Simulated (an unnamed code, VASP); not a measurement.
# Two plane-wave programs on GdO

```
Gd O
1.0
     3.04975    0.00000    0.00000
    -1.52487    2.64116    0.00000
     0.00000    0.00000    2.97640
Gd O
1 1
Direct
  0.00000 0.00000 0.00000
  0.66667 0.33333 0.50000
```

Alike in both runs: task single point; functional r2SCAN0; k mesh 5 × 5 × 5; occupations fermi-dirac, width 0.05 eV; collinear spin.

```csv
,VASP,unnamed code
version,VASP 6.6.1,unnamed code
potentials or method,"VASP PAW PBE potentials, release 64 (Gd, O)",unnamed-code PAW
plane-wave cutoff (eV),520,500
valence electrons in the cell,24,24
```

VASP gave:

- gap on the k mesh at the Fermi level (eV): none
- net moment per atom (μB): 3.51
- size of the moment on the site where the two differ most (μB): 6.83

Question: Estimate the unnamed code's values.

Answer: gap on the k mesh at the Fermi level (eV): none; net moment per atom (μB): 3.90; size of the moment on the site where the two differ most (μB): 7.12.

The net moments are unlike, so the other rows may belong to different states. VASP's potentials were made for PBE, not for r2SCAN0. Site moments also hang on the region over which each program counts them. A gap of «none» marks a metal or a gap that the smearing closes.

The k mesh is coarse, so the values compare programs but aren't converged. Spin-orbit coupling is off throughout. Noted on the unnamed code's run: the magnetic or orbital state may not be the lowest.

Time and hardware:

|  | VASP | unnamed code |
| --- | --- | --- |
| wall time | not given | 46 s |
| run on | 1 core | 2 threads |
| processor | virtual AMD Turin | Intel Xeon at 2.7 GHz |
| launch command | `mpirun -np 1 vasp_std > vasp.out` | `dft run input.yaml --threads 2 --pin off --max-ram 5632MiB --backend cpu --events-out ev --progress --plain --runs-dir out` |

Each run was timed once on a host shared with other jobs, which can slow it. A time includes anything else that the run computed. The unnamed code was a development build. These times show the scale of the cost.
